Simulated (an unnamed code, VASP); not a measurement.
**W3C2 in VASP and in the unnamed code**

Contents of INCAR:

```
SYSTEM = W3C2
PREC = Accurate
ENCUT = 600
EDIFF = 1E-6
ISMEAR = 0
SIGMA = 0.1
LREAL = .False.
LASPH = .True.
NELM = 100
ALGO = Normal
ISIF = 3
LWAVE = .False.
LCHARG = .False.
GGA = PE
IBRION = 2
NSW = 90
EDIFFG = -0.04
```

Contents of KPOINTS:

```
regular mesh
0
Gamma
  6 6 4
  0 0 0
```

POSCAR

```
W3C2
1.0
    4.2011334300      0.0000000000      0.0000000000
   -2.1005667200      3.6382882800      0.0000000000
    0.0000000000      0.0000000000      5.4564016800
W C
3 2
Direct
    0.0000000000      0.0000000000      0.8394102600
    0.0000000000      0.0000000000      0.1605897400
    0.0000000000      0.0000000000      0.5000000000
    0.3333333300      0.6666666700      0.5000000000
    0.6666666700      0.3333333300      0.5000000000
```

Input for the unnamed code:

```yaml
crystal:
  lattice:
    - [4.20113343, 0.0, 0.0]
    - [-2.10056672, 3.63828828, 0.0]
    - [0.0, 0.0, 5.45640168]
  atoms:
    - { symbol: W, position: [0.0, 0.0, 0.83941026] }
    - { symbol: W, position: [0.0, 0.0, 0.16058974] }
    - { symbol: W, position: [0.0, 0.0, 0.5] }
    - { symbol: C, position: [0.33333333, 0.66666667, 0.5] }
    - { symbol: C, position: [0.66666667, 0.33333333, 0.5] }
basis:
  ecutwfc: 420
kpoints:
  mp_grid: { grid: [6, 6, 4] }
hamiltonian:
  xc: pbe
scf:
  occupations: { method: gaussian, width: 0.1 }
  lower_state_search: "off"
output:
  forces: true
  stress: true
  eigenvalues: true
relax:
  adjacent_minimum: "off"
  f_tol: 0.04
  max_steps: 70
  cell: { stress_tol: 0.4 }
```

Alike in both runs: task relaxation of cell and atoms; functional PBE; k mesh 6 × 6 × 4; occupations gaussian, width 0.1 eV; no spin polarisation.

|  | VASP | unnamed code |
| --- | --- | --- |
| version | VASP 6.6.1 | unnamed code |
| potentials or method | VASP PAW PBE potentials, release 64 (W_sv, C) | scalar-relativistic, plane waves, PAW |
| plane-wave cutoff (eV) | 600 | 420 |
| valence electrons in the cell | 50 | 50 |

```csv
,VASP,unnamed code,unnamed code less VASP
"gap on the k mesh at the Fermi level, each at its own relaxed structure (eV)",none,none,-
relaxed volume (Å³/atom),17.25,17.31,+0.054
relaxed length of the cell vector where the two differ most in proportion (Å),7.743,7.790,+0.0469
```

A gap of «none» marks a metal or a gap that the smearing closes.

Spin-orbit coupling is off throughout.

Cost of the runs:

|  | VASP | unnamed code |
| --- | --- | --- |
| wall time | not given | 18 s |
| run on | 1 core | 1 thread |
| processor | Intel Xeon 6975P-C (Granite Rapids) | AMD EPYC 9R45 (Zen 5) |
| launch command | `mpirun -np 1 vasp_std > vasp.out` | `dft run input.yaml --threads 1 --pin off --max-ram 2560MiB --backend cpu --events-out ev --progress --plain --runs-dir out` |

Each time is that of a single run on a shared host, so it is rough. The unnamed code's time covers its whole relaxation, of 16 steps. The unnamed code was a development build.
